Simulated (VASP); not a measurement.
# PtS2 in VASP: settings compared

PtS2 is run at these levels: LDA, PBEsol; tasks: single point.

All numbers are computed with VASP 6.6.1; they aren't measurements. Logs are shortened: lines on timing, memory, paths and dates and some standing lists are left out, and cuts for length are marked.

## Step 1: The cell of the first run

The cell holds a slab with vacuum, 3 atoms: a = 3.538 Å, b = 3.538 Å, c = 29.685 Å, α = 90.00°, β = 90.00°, γ = 120.00°.

## Step 2: Single point, LDA

Contents of INCAR:

```
ALGO = Normal ; DIPOL = 0.5 0.5 0.303
EDIFF = 1E-6 ; ENCUT = 520
IDIPOL = 3 ; ISIF = 2
ISMEAR = 0 ; LASPH = True
LCHARG = True ; LDIPOL = True
LELF = True ; LREAL = False
LVACPOTAV = True ; LVHAR = True
LWAVE = False ; NBANDS = 18
NELM = 80 ; PREC = Accurate
SIGMA = 0.01
```

Contents of KPOINTS:

```
k-points
0
Gamma
  12 12 1
```

Contents of POSCAR:

```
PtS2
1.0
    3.5380032244      0.0000000000      0.0000000000
   -1.7690016122      3.0640006710      0.0000000000
    0.0000000000      0.0000000000     29.6849614792
Pt S
1 2
Direct
    0.0000000000      0.0000000000      0.3031838194
    0.3333333333      0.6666666667      0.3449445063
    0.6666666667      0.3333333333      0.2614231325
```

Potentials or basis: VASP PAW LDA potentials, release 64 (Pt, S).

Command:

```bash
cat potpaw_LDA.64/Pt/POTCAR potpaw_LDA.64/S/POTCAR > POTCAR
mpirun -np 1 vasp_std > vasp.out
```

OUTCAR:

```text
EDIFF = 1E-6
   ENCUT = 520
   ISIF = 2
   ISMEAR = 0
   LASPH = True
   LREAL = False
   NELM = 80
   PREC = Accurate

 ion  position               nearest neighbor table
   1  0.000  0.000  0.303-   3 2.39   2 2.39   3 2.39   2 2.39   3 2.39   2 2.39
   2  0.333  0.667  0.345-   1 2.39   1 2.39   1 2.39
   3  0.667  0.333  0.261-   1 2.39   1 2.39   1 2.39

  LATTYP: Found a hexagonal cell.
 ALAT       =     3.5380032244
 C/A-ratio  =     8.3903149874

  Lattice vectors:

 A1 = (   3.5380032244,   0.0000000000,   0.0000000000)
 A2 = (  -1.7690016122,   3.0640006710,   0.0000000000)
 A3 = (   0.0000000000,   0.0000000000,  29.6849614792)

Analysis of symmetry for initial positions (statically):
=====================================================================
 Subroutine PRICEL returns:
 Original cell was already a primitive cell.

 Routine SETGRP: Setting up the symmetry group for a
 hexagonal supercell.

 Subroutine GETGRP returns: Found 12 space group operations
 (whereof  6 operations were pure point group operations)
 out of a pool of 24 trial point group operations.

The static configuration has the point symmetry C_3v.
 The point group associated with its full space group is D_3d.

Analysis of symmetry for dynamics (positions and initial velocities):
=====================================================================
 Subroutine PRICEL returns:
 Original cell was already a primitive cell.

 Routine SETGRP: Setting up the symmetry group for a
 hexagonal supercell.

 Subroutine GETGRP returns: Found 12 space group operations
 (whereof  6 operations were pure point group operations)
 out of a pool of 24 trial point group operations.

The dynamic configuration has the point symmetry C_3v.
 The point group associated with its full space group is D_3d.

 Subroutine INISYM returns: Found 12 space group operations
 (whereof  6 operations are pure point group operations),
 and found     1 'primitive' translations

----------------------------------------------------------------------------------------

                                     Primitive cell

  volume of cell :     321.7982

  direct lattice vectors                    reciprocal lattice vectors
     3.538003224  0.000000000  0.000000000     0.282645305  0.163185343  0.000000000
    -1.769001612  3.064000671  0.000000000     0.000000000  0.326370686  0.000000000
     0.000000000  0.000000000 29.684961479     0.000000000  0.000000000  0.033687091

  length of vectors
     3.538003224  3.538003224 29.684961479     0.326370686  0.326370686  0.033687091

  position of ions in fractional coordinates (direct lattice)
     0.000000000  0.000000000  0.303183819
     0.333333333  0.666666667  0.344944506
     0.666666667  0.333333333  0.261423132

  ion indices of the primitive-cell ions
   primitive index   ion index
                 1           1
                 2           2
                 3           3

----------------------------------------------------------------------------------------

 KPOINTS: k-points

Automatic generation of k-mesh.
 Grid dimensions read from file:
 generate k-points for:   12   12    1

 Generating k-lattice:

  Cartesian coordinates                     Fractional coordinates (reciprocal lattice)
     0.023553775  0.013598779  0.000000000     0.083333333  0.000000000  0.000000000
     0.000000000  0.027197557  0.000000000     0.000000000  0.083333333  0.000000000
     0.000000000  0.000000000  0.033687091     0.000000000  0.000000000  1.000000000

  Length of vectors
     0.027197557  0.027197557  0.033687091

  Shift w.r.t. Gamma in fractional coordinates (k-lattice)
     0.000000000  0.000000000  0.000000000

 Subroutine IBZKPT returns following result:
 ===========================================

 Found     19 irreducible k-points:

 Following reciprocal coordinates:
            Coordinates               Weight
  0.000000  0.000000  0.000000      1.000000
  0.083333  0.000000  0.000000      6.000000
  0.166667  0.000000  0.000000      6.000000
  0.250000  0.000000  0.000000      6.000000
  0.333333  0.000000  0.000000      6.000000
  0.416667  0.000000  0.000000      6.000000
[... 11 lines left out ...]
  0.333333  0.250000  0.000000     12.000000
  0.333333  0.333333  0.000000      2.000000
   k-points           NKPTS =     19   k-points in BZ     NKDIM =     19   number of bands    NBANDS=     18
   number of dos      NEDOS =    301   number of ions     NIONS =      3
   total plane-waves  NPLWV = 175616
   dimension x,y,z NGX =    28 NGY =   28 NGZ =  224
   dimension x,y,z NGXF=    56 NGYF=   56 NGZF=  448
   ions per type =               1   2
   NGX,Y,Z   is equivalent  to a cutoff of  13.16, 13.16, 12.54 a.u.
   NGXF,Y,Z  is equivalent  to a cutoff of  26.31, 26.31, 25.09 a.u.
 SYSTEM =  unknown system
   PREC   = accura    normal or accurate (medium, high low for compatibility)
   ISTART =      0    job   : 0-new  1-cont  2-samecut
   ICHARG =      2    charge: 1-file 2-atom 10-const
   ISPIN  =      1    spin polarized calculation?
   LNONCOLLINEAR =      F non collinear calculations
   LSORBIT =      F    spin-orbit coupling
   LASPH  =      T    aspherical Exc in radial PAW
   ENCUT  =  520.0 eV  38.22 Ry    6.18 a.u.   6.58  6.58 55.19*2*pi/ulx,y,z
   NELM   =     80;   NELMIN=  2; NELMDL= -5     # of ELM steps
   EDIFF  = 0.1E-05   stopping-criterion for ELM
   LREAL  =      F    real-space projection
   EDIFFG = 0.1E-04   stopping-criterion for IOM
   NSW    =      0    number of steps for IOM
   IBRION =     -1    ionic relax: 0-MD 1-quasi-New 2-CG
   NFREE  =      0    steps in history (QN), initial steepest desc. (CG)
   ISIF   =      2    stress and relaxation
   ISYM   =      2    0-nonsym 1-usesym 2-fastsym
   POTIM  = 0.5000    time-step for ionic-motion
   TEBEG  =    0.0;   TEEND  =   0.0 temperature during run
   PSTRESS=    0.0 pullay stress
   NELECT =      22.0000    total number of electrons
   NUPDOWN=      -1.0000    fix difference up-down
   EMIN   =  10.00;   EMAX   =-10.00  energy-range for DOS
   EFERMI =   0.00;   METHOD = LEGACY
   ISMEAR =     0;   SIGMA  =   0.01  broadening in eV -4-tet -1-fermi 0-gaus
   EFERMI_NEDOS =   21; number of points for ismear=-14 and -15
   IALGO  =     38    algorithm
   IMIX   =      4    mixing-type and parameters
     AMIX     =   0.40;   BMIX     =  1.00
     AMIX_MAG =   1.60;   BMIX_MAG =  1.00
  volume/ion in A,a.u.               =     107.27       723.87
  Fermi-wavevector in a.u.,A,eV,Ry     =   0.669403  1.264989  6.096782  0.448101
  Thomas-Fermi vector in A             =   1.744608
   LORBIT       =      0    0 simple, 1 ext, 2 COOP (PROOUT), +10 PAW based schemes
   GGA     = CA    functional components
   LHFCALC =     F    Hartree Fock is set to
   AEXX    =    0.0000 exact exchange contribution
   IVDW    =     0    specifies the selected vdW correction
   LEPSILON=     F    determine dielectric tensor
   LRPA    =     F    only Hartree local field effects (RPA)
 non-spin polarized calculation
 Gauss-broadening in eV      SIGMA  =   0.01
  energy-cutoff  :      520.00
  volume of cell :      321.80
 maximum number of plane-waves:      8763
 NGX is ok and might be reduce to    28
   NGX = 13   NGY = 13   NGZ =111

 dipolmoment           0.000000      0.000000     -0.000008 electrons x Angstroem

 number of electron      22.0000000 magnetization

 dipolmoment           0.000000      0.000000      0.000001 electrons x Angstroem

 Free energy of the ion-electron system (eV)
  ---------------------------------------------------
  ext. energy  EPLUGINS =         0.00000000
  ---------------------------------------------------
  free energy    TOTEN  =       -17.96260308 eV

  energy without entropy =      -17.96260308  energy(sigma->0) =      -17.96260308

 E-fermi :  -4.3359     XC(G=0):  -2.2871

 val. band max:       -4.4526470080   @ k =   0.1667   0.1667   0.0000
 cond. band min:      -2.7160745922   @ k =   0.2500   0.0000   0.0000
 fundamental gap:      1.7365724158
 Fermi energy:        -4.3358680909

 k-point     1 :       0.0000    0.0000    0.0000
  band No.  band energies     occupation
      1     -18.4807      2.00000
      2     -16.2231      2.00000
      3     -10.0706      2.00000
      4     -10.0706      2.00000
      5      -9.7535      2.00000
      6      -7.3755      2.00000
[... 10 lines left out ...]
     17       2.1001      0.00000
     18       2.4617      0.00000

 k-point     2 :       0.0833    0.0000    0.0000
  band No.  band energies     occupation
      1     -18.3916      2.00000
      2     -16.2423      2.00000
      3     -10.0649      2.00000
      4     -10.0163      2.00000
      5      -9.6715      2.00000
      6      -7.5109      2.00000
[... 10 lines left out ...]
     17       2.2187      0.00000
     18       2.5785      0.00000

 k-point     3 :       0.1667    0.0000    0.0000
  band No.  band energies     occupation
      1     -18.1349      2.00000
      2     -16.2952      2.00000
      3     -10.0285      2.00000
      4      -9.8719      2.00000
      5      -9.4380      2.00000
      6      -7.9576      2.00000
[... 10 lines left out ...]
     17       2.5685      0.00000
     18       2.8474      0.00000

 k-point     4 :       0.2500    0.0000    0.0000
  band No.  band energies     occupation
      1     -17.7470      2.00000
      2     -16.3669      2.00000
      3      -9.9561      2.00000
      4      -9.6959      2.00000
      5      -9.1588      2.00000
      6      -8.5731      2.00000
[... 270 lines left out ...]
      4      -9.6433      2.00000
      5      -9.0644      2.00000
      6      -8.2560      2.00000
[... 10 lines left out ...]
     17       4.9073      0.00000
     18       5.0772      0.00000

 k-point    18 :       0.3333    0.2500    0.0000
  band No.  band energies     occupation
      1     -16.5910      2.00000
      2     -16.4975      2.00000
      3     -10.2244      2.00000
      4      -9.6801      2.00000
      5      -9.1870      2.00000
      6      -8.0483      2.00000
[... 10 lines left out ...]
     17       4.9082      0.00000
     18       5.3176      0.00000

 k-point    19 :       0.3333    0.3333    0.0000
  band No.  band energies     occupation
      1     -16.5083      2.00000
      2     -16.5083      2.00000
      3      -9.8742      2.00000
      4      -9.6972      2.00000
      5      -9.6972      2.00000
      6      -7.9429      2.00000
[... 10 lines left out ...]
     17       4.8662      0.00000
     18       5.0155      0.00000

------------------------ aborting loop because EDIFF is reached ----------------------------------------

 vacuum level on the upper side and lower side of the slab       (xc-potential included)        -0.133        -0.129

  FORCE on cell =-STRESS in cart. coord.  units (eV):
  Direction    XX          YY          ZZ          XY          YZ          ZX
  --------------------------------------------------------------------------------------
  -------------------------------------------------------------------------------------
  Total       -1.7015298     -1.7015298     -1.3956387      0.0000000      0.0000000      0.0000000
  in kB       -8.4716221     -8.4716221     -6.9486432      0.0000000      0.0000000      0.0000000
  external PRESSURE =      -7.9639624 kB  Pullay stress =       0.0000000 kB

 VOLUME and BASIS-vectors are now :
 -----------------------------------------------------------------------------
  energy-cutoff  :      520.00
  volume of cell :      321.80
      direct lattice vectors                 reciprocal lattice vectors
     3.538003224  0.000000000  0.000000000     0.282645305  0.163185343  0.000000000
    -1.769001612  3.064000671  0.000000000     0.000000000  0.326370686  0.000000000
     0.000000000  0.000000000 29.684961479     0.000000000  0.000000000  0.033687091

 POSITION                                       TOTAL-FORCE (eV/Angst)
 -----------------------------------------------------------------------------------
      0.00000      0.00000      9.00000        -0.000000      0.000000      0.000000
     -0.00000      2.04267     10.23966        -0.000000      0.000000     -0.547467
      1.76900      1.02133      7.76034         0.000000      0.000000      0.547467
 -----------------------------------------------------------------------------------
    total drift:                                0.000000      0.000000      0.000001

  FREE ENERGIE OF THE ION-ELECTRON SYSTEM (eV)
  ---------------------------------------------------
  free  energy   TOTEN  =       -17.9626030790 eV

  energy  without entropy=      -17.9626030790  energy(sigma->0) =      -17.96260308

 vacuum level on the upper side and lower side of the slab         2.098         2.098
```

Wall time 94 s (1 thread of Intel Xeon 6975P-C (Granite Rapids), shared host); peak memory 0.38 GiB.

Results:

```
Free energy                            : -17.9626 eV
Largest force                          : 0.547 eV/Å
Band gap on the k mesh                 : 1.74 eV (least direct gap 1.89 eV)
Ionisation potential of the upper face : 6.55 eV
```

Forces on the atoms (eV/Å):
```
Pt   0.000  0.000  0.000
S    0.000  0.000 -0.547
S    0.000  0.000  0.547
```

Caveat: spin-orbit coupling is left out, which moves the levels of the heavy elements.

## Step 3: Single point, PBEsol

Contents of INCAR:

```
SYSTEM = PtS2
ALGO = Normal ; DIPOL = 0.5 0.5 0.303
EDIFF = 1E-7 ; ENCUT = 520
GGA = PS ; IDIPOL = 3
ISIF = 2 ; ISMEAR = -1
LASPH = .TRUE. ; LCHARG = .TRUE.
LDIPOL = .TRUE. ; LELF = .TRUE.
LREAL = .FALSE. ; LVACPOTAV = .TRUE.
LVHAR = .TRUE. ; LWAVE = .FALSE.
NBANDS = 18 ; NELM = 100
PREC = Accurate ; SIGMA = 0.02
```

Contents of KPOINTS:

```
k-points
0
G
  12 12 1
  0 0 0
```

Contents of POSCAR:

```
PtS2
1.0
    3.5371032598      0.0000000000      0.0000000000
   -1.7685516299      3.0632212788      0.0000000000
    0.0000000000      0.0000000000     29.6849614792
Pt S
1 2
Direct
    0.0000000000      0.0000000000      0.3031838194
    0.3333333333      0.6666666667      0.3441399749
    0.6666666667      0.3333333333      0.2622276639
```

Potentials or basis: VASP PAW PBE potentials, release 64 (Pt, S).

Command:

```bash
cat potpaw_PBE.64/Pt/POTCAR potpaw_PBE.64/S/POTCAR > POTCAR
mpirun -np 1 vasp_std > vasp.out
```

It took 2.2 min on 1 thread of Intel Xeon 6975P-C (Granite Rapids), shared host; peak memory 0.48 GiB.

The run converged. Its results:

```
Free energy                            : -16.9393 eV
Largest force                          : 0.018 eV/Å
Band gap on the k mesh                 : 1.79 eV (least direct gap 1.95 eV)
Ionisation potential of the upper face : 6.33 eV
```

Forces in eV/Å, atoms in the order of the input:
```
Pt   0.000  0.000  0.000
S    0.000  0.000 -0.018
S    0.000  0.000  0.018
```

Levels at points of the mesh, in eV from the valence-band top:
| k point | band 8 | band 9 | band 10 | band 11 | band 12 | band 13 | band 14 | band 15 |
| --- | --- | --- | --- | --- | --- | --- | --- | --- |
| (0.00, 0.00, 0.00) | -0.80 | -0.72 | -0.28 | -0.28 | 3.32 | 3.32 | 5.50 | 5.72 |
| (0.50, 0.00, 0.00) | -2.21 | -2.11 | -1.75 | -1.45 | 2.92 | 3.08 | 5.54 | 6.67 |

Caveat: the PAW data sets were made with another functional, which shifts forces and pressure a little; spin-orbit coupling is left out, which moves the levels of the heavy elements.
